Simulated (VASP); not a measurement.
Wanted: the native input for a VASP 6.6.1 run.

| Quantity | Value |
| --- | --- |
| Task | single point |
| Functional | PBE |
| Potentials or basis | VASP PAW PBE potentials, release 64 (Mo_sv, Ru_pv) |
| Cutoff | 500 eV |
| k mesh | 12 × 12 × 10 |
| Occupations | fermi-dirac, width 0.15 eV |
| Spin | no spin polarisation |
| Dipole correction | no |
| Further INCAR settings | ALGO = Normal; EDIFF = 1e-06; NBANDS = 51 |

The structure of MoRu5 lies in POSCAR:

```
MoRu5
1.0
    4.7540249068      0.0000000000      0.0000000000
   -2.3770124534      4.1171063395      0.0000000000
    0.0000000000      0.0000000000      4.3241152919
Mo Ru
1 5
Direct
    0.0000000000      0.0000000000      0.0000000000
    0.3333333333      0.6666666667      0.0000000000
    0.6666666667      0.3333333333      0.0000000000
    0.6619859419      0.6619859419      0.5000000000
    0.3380140581      0.0000000000      0.5000000000
    0.0000000000      0.3380140581      0.5000000000
```

One way to write it, as run:

INCAR

```
SYSTEM = MoRu5
ALGO     = Normal         ! electronic algorithm
EDIFF    = 1E-6           ! SCF threshold, eV
ENCUT    = 500            ! plane-wave cutoff, eV
GGA      = PE             ! functional
GGA_COMPAT= .FALSE.      
ISIF     = 2              ! what is computed and relaxed
ISMEAR   = -1             ! smearing method
LASPH    = .TRUE.         ! aspherical terms in the spheres
LCHARG   = .TRUE.         ! write CHGCAR
LELF     = .TRUE.         ! ELF
LREAL    = .FALSE.        ! projectors in reciprocal space
LVHAR    = .TRUE.       
LWAVE    = .FALSE.        ! write WAVECAR
NBANDS   = 51             ! bands
NELM     = 120            ! most SCF steps
PREC     = Accurate       ! precision mode
SIGMA    = 0.15           ! smearing width, eV
```

KPOINTS

```
k-points
0
G
  12 12 10
  0 0 0
```

Potentials or basis: VASP PAW PBE potentials, release 64 (Mo_sv, Ru_pv).

The run is started by

```console
$ cat potpaw_PBE.64/Mo_sv/POTCAR potpaw_PBE.64/Ru_pv/POTCAR > POTCAR
$ mpirun -np 1 vasp_std > vasp.out
```

It gave:

```yaml
Pressure: 0.1 GPa
Largest_force: 0.007 eV/Å
Band_gap_on_the_k_mesh: zero (bands 42 and 43 overlap by 1.23 eV)
```

It took 9.2 min on 1 thread of Oxide Virtual Turin-like Processor (shared host), peak memory 0.42 GiB.
